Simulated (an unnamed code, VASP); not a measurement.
**CdSe: VASP beside the unnamed code**

The input INCAR:

```
SYSTEM = CdSe
ALGO = Normal ; EDIFF = 1E-7
ENCUT = 520 ; GGA = PS
ISIF = 2 ; ISMEAR = 0
LASPH = .True. ; LCHARG = .False.
LREAL = .False. ; LWAVE = .False.
NBANDS = 16 ; NELM = 100
PREC = Accurate ; SIGMA = 0.05
```

Contents of KPOINTS:

```
k-points
0
Gamma
  10 10 10
  0 0 0
```

The input POSCAR:

```
CdSe
1.0
   -0.3345440567      2.7371786459      3.0413096065
    3.0413096065     -0.3345440567      3.0413096065
    2.7067655498      2.4026345891      0.0000000000
Cd Se
1 1
Direct
    0.0000000000      0.0000000000      0.0000000000
    0.7500000000      0.7500000000      0.7500000000
```

Input for the unnamed code:

```yaml
crystal:
  lattice:
    - [-0.3345440567, 2.7371786459, 3.0413096065]
    - [3.0413096065, -0.3345440567, 3.0413096065]
    - [2.7067655498, 2.4026345891, 0.0]
  atoms:
    - { symbol: Cd, position: [0.0, 0.0, 0.0] }
    - { symbol: Se, position: [0.75, 0.75, 0.75] }
basis:
  ecutwfc: 420
kpoints:
  mp_grid: { grid: [10, 10, 10] }
hamiltonian:
  xc: pbesol
scf:
  occupations: { method: gaussian, width: 0.05 }
output:
  forces: true
  stress: true
  eigenvalues: true
  write_density: true
  write_potential: true
  elf: true
  volumetric_format: npy
```

Change from the starting cell: engineering shear strain xz -0.2200, normal strain along z -0.1000.

Alike in both runs: task single point; functional PBEsol; k mesh 10 × 10 × 10; occupations gaussian, width 0.05 eV; no spin polarisation.

```csv
,VASP,unnamed code
version,VASP 6.6.1,unnamed code
potentials or method,"VASP PAW PBE potentials, release 64 (Cd, Se)","scalar-relativistic, plane waves, PAW"
plane-wave cutoff (eV),520,420
valence electrons in the cell,18,36
```

```tsv
	VASP	unnamed code	unnamed code less VASP
gap on the k mesh at the Fermi level (eV)	0.08	0.08	0.000
least direct gap on the mesh (eV)	0.23	0.23	-0.003
pressure (GPa)	13.1	12.4	-0.68
traceless stress, the component that is largest in VASP (GPa)	16.56	16.16	-0.403
rms of the force components (eV/Å)	1.662	1.604	-0.0579
```

VASP's potentials were made for PBE, not for PBEsol. Atom by atom the forces differ by 0.058 eV/Å (rms over components). VASP's potentials hold 18 valence electrons a cell and the unnamed code's 36, so a difference there can come from the potentials and not from the codes.

Cost of the runs:

- unnamed code: 31 s of wall time on 1 thread of an Arm Neoverse V2, started by `dft run input.yaml --threads 1 --pin off --max-ram 2048MiB --backend cpu --events-out ev --progress --plain --runs-dir out`.

Each run was timed once on a shared host, so it is rough. A run may also have computed things that aren't shown. The unnamed code was a development build.
